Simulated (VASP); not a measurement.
# PtSe2 in VASP: single point with PBE+D3(BJ)

Aim: the single point of PtSe2 with PBE+D3(BJ).

Everything below comes from runs of VASP 6.6.1. Logs are shortened: lines on timing, memory, paths and dates and some standing lists are left out, and cuts for length are marked.

## 1. The cell of the first run

The cell holds a slab with vacuum, 3 atoms: a = 3.583 Å, b = 3.583 Å, c = 21.115 Å, α = 90.00°, β = 90.00°, γ = 120.00°.

## 2. Single point, PBE+D3(BJ)

File INCAR:

```
SYSTEM = PtSe2
ALGO = Normal
DIPOL = 0.5 0.5 0.500
EDIFF = 1E-6
ENCUT = 400
GGA = PE
GGA_COMPAT = .FALSE.
IDIPOL = 3
ISIF = 2
ISMEAR = 0
IVDW = 12
LASPH = .TRUE.
LCHARG = .TRUE.
LDIPOL = .TRUE.
LELF = .TRUE.
LREAL = .FALSE.
LVACPOTAV = .TRUE.
LVHAR = .TRUE.
LWAVE = .FALSE.
NBANDS = 18
NELM = 120
NELMDL = -8
PREC = Accurate
SIGMA = 0.05
```

File KPOINTS:

```
k-points
0
G
  12 12 1
  0 0 0
```

File POSCAR:

```
PtSe2
1.0
    3.5833582202      0.0000000000      0.0000000000
   -1.7916791101      3.1032792496      0.0000000000
    0.0000000000      0.0000000000     21.1145641475
Pt Se
1 2
Direct
    0.0000000000      0.0000000000      0.5000000006
    0.3333333333      0.6666666667      0.5706471331
    0.3333333333      0.6666666667      0.4293528663
```

Potentials or basis: VASP PAW PBE potentials, release 64 (Pt, Se).

The run is started by

```bash
$ cat potpaw_PBE.64/Pt/POTCAR potpaw_PBE.64/Se/POTCAR > POTCAR
$ mpirun -np 1 vasp_std > vasp.out
```

OUTCAR:

```text
SYSTEM = PtSe2
   EDIFF = 1E-6
   ENCUT = 400
   GGA = PE
   ISIF = 2
   ISMEAR = 0
   IVDW = 12
   LASPH = .TRUE.
   LREAL = .FALSE.
   NELM = 120
   NELMDL = -8
   PREC = Accurate
 IVDW          = 12

 ion  position               nearest neighbor table
   1  0.000  0.000  0.500-   2 2.55   2 2.55   2 2.55   3 2.55   3 2.55   3 2.55
   2  0.333  0.667  0.571-   1 2.55   1 2.55   1 2.55
   3  0.333  0.667  0.429-   1 2.55   1 2.55   1 2.55

  LATTYP: Found a hexagonal cell.
 ALAT       =     3.5833582202
 C/A-ratio  =     5.8923955826

  Lattice vectors:

 A1 = (   3.5833582202,   0.0000000000,   0.0000000000)
 A2 = (  -1.7916791101,   3.1032792496,   0.0000000000)
 A3 = (   0.0000000000,   0.0000000000,  21.1145641475)

Analysis of symmetry for initial positions (statically):
=====================================================================
 Subroutine PRICEL returns:
 Original cell was already a primitive cell.

 Routine SETGRP: Setting up the symmetry group for a
 hexagonal supercell.

 Subroutine GETGRP returns: Found 12 space group operations
 (whereof 12 operations were pure point group operations)
 out of a pool of 24 trial point group operations.

The static configuration has the point symmetry D_3h.

Analysis of symmetry for dynamics (positions and initial velocities):
=====================================================================
 Subroutine PRICEL returns:
 Original cell was already a primitive cell.

 Routine SETGRP: Setting up the symmetry group for a
 hexagonal supercell.

 Subroutine GETGRP returns: Found 12 space group operations
 (whereof 12 operations were pure point group operations)
 out of a pool of 24 trial point group operations.

The dynamic configuration has the point symmetry D_3h.

 Subroutine INISYM returns: Found 12 space group operations
 (whereof 12 operations are pure point group operations),
 and found     1 'primitive' translations

----------------------------------------------------------------------------------------

                                     Primitive cell

  volume of cell :     234.7974

  direct lattice vectors                    reciprocal lattice vectors
     3.583358220  0.000000000  0.000000000     0.279067829  0.161119886  0.000000000
    -1.791679110  3.103279250  0.000000000     0.000000000  0.322239773  0.000000000
     0.000000000  0.000000000 21.114564148     0.000000000  0.000000000  0.047360675

  length of vectors
     3.583358220  3.583358220 21.114564148     0.322239773  0.322239773  0.047360675

  position of ions in fractional coordinates (direct lattice)
[... 85 lines left out ...]
   PSTRESS=    0.0 pullay stress
   NELECT =      22.0000    total number of electrons
   NUPDOWN=      -1.0000    fix difference up-down
   EMIN   =  10.00;   EMAX   =-10.00  energy-range for DOS
   EFERMI =   0.00;   METHOD = LEGACY
   ISMEAR =     0;   SIGMA  =   0.05  broadening in eV -4-tet -1-fermi 0-gaus
   EFERMI_NEDOS =   21; number of points for ismear=-14 and -15
   IALGO  =     38    algorithm
   IMIX   =      4    mixing-type and parameters
     AMIX     =   0.40;   BMIX     =  1.00
     AMIX_MAG =   1.60;   BMIX_MAG =  1.00
  volume/ion in A,a.u.               =      78.27       528.16
  Fermi-wavevector in a.u.,A,eV,Ry     =   0.743563  1.405131  7.522477  0.552886
  Thomas-Fermi vector in A             =   1.838709
   LORBIT       =      0    0 simple, 1 ext, 2 COOP (PROOUT), +10 PAW based schemes
   GGA     = PE    functional components
   LHFCALC =     F    Hartree Fock is set to
   AEXX    =    0.0000 exact exchange contribution
   IVDW    =    12    specifies the selected vdW correction
   LEPSILON=     F    determine dielectric tensor
   LRPA    =     F    only Hartree local field effects (RPA)
 non-spin polarized calculation
 Gauss-broadening in eV      SIGMA  =   0.05
  energy-cutoff  :      400.00
  volume of cell :      234.80
 maximum number of plane-waves:      4286
 NGX is ok and might be reduce to    24
   NGX = 11   NGY = 11   NGZ = 69

 dipolmoment           0.000000      0.000000     -0.000000 electrons x Angstroem

 number of electron      22.0000000 magnetization

 dipolmoment           0.000000      0.000000      0.000000 electrons x Angstroem

 Free energy of the ion-electron system (eV)
  ---------------------------------------------------
  ext. energy  EPLUGINS =         0.00000000
  ---------------------------------------------------
  free energy    TOTEN  =       -12.92310044 eV

  energy without entropy =      -12.92124877  energy(sigma->0) =      -12.92217461

 E-fermi :  -1.8425     XC(G=0):  -3.4425

 val. band max:       -1.8840544917   @ k =   0.0833   0.0833   0.0000
 cond. band min:      -1.8377942377   @ k =   0.2500  -0.0000   0.0000
 fundamental gap:      0.0462602540
 Fermi energy:        -1.8424805633

 k-point     1 :       0.0000    0.0000    0.0000
  band No.  band energies     occupation
      1     -16.9368      2.00000
      2     -15.3764      2.00000
      3      -8.2656      2.00000
      4      -6.6956      2.00000
      5      -6.6956      2.00000
      6      -6.1271      2.00000
[... 376 lines left out ...]
      5      -6.7406      2.00000
      6      -6.6031      2.00000
[... 10 lines left out ...]
     17       6.5798      0.00000
     18       6.6498      0.00000

------------------------ aborting loop because EDIFF is reached ----------------------------------------

 vacuum level on the upper side and lower side of the slab       (xc-potential included)        -0.133        -0.133

 Edisp (eV)   -0.92863

 E8    (eV) :    -0.4245

  FORCE on cell =-STRESS in cart. coord.  units (eV):
  Direction    XX          YY          ZZ          XY          YZ          ZX
  --------------------------------------------------------------------------------------
  -------------------------------------------------------------------------------------
  Total       0.00839     0.00839    -0.02136     0.00000     0.00000     0.00000
  in kB       0.05728     0.05728    -0.14576     0.00000     0.00000     0.00000
  external pressure =       -0.01 kB  Pullay stress =        0.00 kB

 VOLUME and BASIS-vectors are now :
 -----------------------------------------------------------------------------
  energy-cutoff  :      400.00
  volume of cell :      234.80
      direct lattice vectors                 reciprocal lattice vectors
     3.583358220  0.000000000  0.000000000     0.279067829  0.161119886  0.000000000
    -1.791679110  3.103279250  0.000000000     0.000000000  0.322239773  0.000000000
     0.000000000  0.000000000 21.114564148     0.000000000  0.000000000  0.047360675

 POSITION                                       TOTAL-FORCE (eV/Angst)
 -----------------------------------------------------------------------------------
      0.00000      0.00000     10.55728        -0.000000      0.000000      0.000000
     -0.00000      2.06885     12.04897         0.000000     -0.000000      0.003365
     -0.00000      2.06885      9.06560         0.000000     -0.000000     -0.003365
 -----------------------------------------------------------------------------------
    total drift:                                0.000000     -0.000000     -0.000002

  FREE ENERGIE OF THE ION-ELECTRON SYSTEM (eV)
  ---------------------------------------------------
  free  energy   TOTEN  =       -13.8517335772 eV

  energy  without entropy=      -13.8498819132  energy(sigma->0) =      -13.85080775

 vacuum level on the upper side and lower side of the slab         2.870         2.870
```

OSZICAR:

```text
N       E                     dE             d eps       ncg     rms          rms(c)
DAV:   1     0.143214957274E+03    0.14321E+03   -0.66142E+03   684   0.735E+02
DAV:   2     0.442452862221E+00   -0.14277E+03   -0.13614E+03   968   0.155E+02
DAV:   3    -0.132266919538E+02   -0.13669E+02   -0.13464E+02   788   0.570E+01
[... 15 lines left out ...]
DAV:  19    -0.129230826129E+02   -0.92870E-05   -0.60239E-07   708   0.441E-03    0.241E-03
DAV:  20    -0.129230957509E+02   -0.13138E-04   -0.74082E-07   688   0.316E-03    0.132E-03
DAV:  21    -0.129230985617E+02   -0.28108E-05   -0.12233E-07   712   0.133E-03    0.110E-03
DAV:  22    -0.129230996884E+02   -0.11266E-05   -0.36628E-08   696   0.117E-03    0.263E-04
DAV:  23    -0.129231004388E+02   -0.75039E-06   -0.24278E-08   648   0.424E-04
   1 F= -.13851734E+02 E0= -.13850808E+02  d E =-.185166E-02
```

Wall time 84 s (1 thread of Intel Xeon 8481C, shared host); peak memory 0.29 GiB.

Results:

| Item | Value |
| --- | --- |
| Free energy | -13.8517 eV |
| Largest force | 0.003 eV/Å |
| Band gap on the k mesh | zero (bands 11 and 12 overlap by 0.81 eV) |
| Dispersion energy per atom | -0.310 eV |
| Work function of the upper face | 4.71 eV |
| Work function of the lower face | 4.71 eV |

Forces on the atoms (eV/Å):
```
Pt   0.000  0.000  0.000
Se   0.000  0.000  0.003
Se   0.000  0.000 -0.003
```

Levels at points of the mesh, in eV from the Fermi level:
| k point | band 9 | band 10 | band 11 | band 12 | band 13 | band 14 |
| --- | --- | --- | --- | --- | --- | --- |
| (0.00, 0.00, 0.00) | -1.67 | 0.67 | 0.67 | 0.91 | 0.91 | 2.81 |
| (0.50, 0.00, 0.00) | -2.75 | -1.97 | -1.48 | 1.08 | 1.42 | 3.06 |

Caveat: spin-orbit coupling is left out, which moves the levels of the heavy elements.

The gap in the log of VASP goes by the Fermi energy; the results here count the filled bands.